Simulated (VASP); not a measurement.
Crystal: HF.

```xyz
4
Lattice="3.1484 0.0000 0.0000 0.0000 3.1484 0.0000 0.0000 0.0000 3.9783" Properties=species:S:1:pos:R:3 pbc="T T T"
H     0.0000    1.5742    0.9353
H     1.5742    0.0000    3.0430
F     0.0000    0.0000    0.0000
F     1.5742    1.5742    0.0000
```

```yaml
Program: VASP 6.6.1
Task: relaxation of cell and atoms
Functional: PBE
Potentials_or_basis: VASP PAW PBE potentials, release 64 (H_h, F_h)
Cutoff: 1350 eV
k_mesh: 6 × 6 × 4
Occupations: gaussian, width 0.1 eV
Spin: no spin polarisation
```

At the start: pressure -5.5 GPa; volume 9.86 Å³/atom.

Task: Where does the relaxation end?

Result: Over 15 steps the energy falls by 794.3 meV/atom and the volume is 8.82 Å³/atom (-10.6 %); space group P4/nmm (No. 129, to 0.1 Å) before, P4/mmm (No. 123, to 0.1 Å).

The path:
| step | energy change (eV) | largest force (eV/Å) | pressure (GPa) | volume (Å³) |
| --- | --- | --- | --- | --- |
| 1 | 0.0000 | 3.3037 | -5.49 | 39.43 |
| 2 | -1.3954 | 2.6782 | -8.00 | 37.41 |
| 3 | -2.6576 | 0.7201 | -12.50 | 31.77 |
| 4 | -3.0218 | 0.3642 | 4.03 | 27.22 |
| 5 | -3.0219 | 0.3676 | 3.80 | 27.26 |
| 6 | -3.0628 | 0.2748 | 3.02 | 27.81 |
| 7 | -3.1326 | 0.0181 | 0.84 | 29.49 |
| 8 | -3.1393 | 0.0937 | -0.09 | 30.25 |
| 9 | -3.1475 | 0.0942 | 2.08 | 30.40 |
| 10 | -3.1476 | 0.0943 | 2.36 | 30.42 |
| 11 | -3.1535 | 0.0879 | 1.97 | 30.87 |
| 12 | -3.1663 | 0.0677 | 0.92 | 32.24 |
| 13 | -3.1758 | 0.0227 | -0.78 | 35.01 |
| 14 | -3.1770 | 0.0045 | 0.53 | 35.38 |
| 15 | -3.1773 | 0.0099 | 0.13 | 35.27 |

Final structure:
```xyz
4
Lattice="3.1245 0.0000 0.0000 0.0000 3.1245 0.0000 0.0000 0.0000 3.6127" Properties=species:S:1:pos:R:3 pbc="T T T"
H     0.0000    1.5622    3.6083
H     1.5622    0.0000    0.0044
F     0.0000    0.0000    0.0000
F     1.5622    1.5622    0.0000
```

Cost: the PBE cell relaxation behind this (4 atoms in its input) took 6 min (wall time) on one MPI rank of Intel Xeon Platinum 8488C (Sapphire Rapids). Launch command: `mpirun -np 1 vasp_std > vasp.out`. The host was shared, so the time is rough.
